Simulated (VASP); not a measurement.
Ti:

```
Ti
1.0
     0.00000    2.09629    2.09629
     2.09629    0.00000    2.09629
     2.09629    2.09629    0.00000
Ti
1
Direct
  0.00000 0.00000 0.00000
```

This isn't the form of Ti at room conditions, which is hcp.

Base run:

| Quantity | Value |
| --- | --- |
| Program | VASP 6.6.1 |
| Functional | PBE |
| Potentials or basis | VASP PAW PBE potentials, release 64 (Ti_sv) |
| Cutoff | 520 eV |
| k mesh | 20 × 20 × 20 |
| Occupations | gaussian, width 0.15 eV |
| Spin | collinear spin |
| Starting moments | [0.75] μB |
| Fixed moment | 0.75 μB |

Its results: pressure -4.5 GPa; site moments Ti +0.50 μB.

Q: The run is repeated on the same cell with these changes: fixed moment from 0.75 μB to 1 μB; moments at the start from [0.75] to [1.0]. What comes out?

A: Pressure -3.5 GPa; site moments Ti +0.67 μB.

Caveats: the cell stands under tension; the total moment is fixed, so each spin has its own Fermi level and the state may be an excited one.

Cost: of two timed runs behind this (PBE single point), the shorter needed 2.2 min of wall time and the longer 2.3 min, on one MPI rank of AMD EPYC 9R45 (Zen 5). Launch command: `mpirun -np 1 vasp_std > vasp.out`. The hosts were shared, so the times are rough.
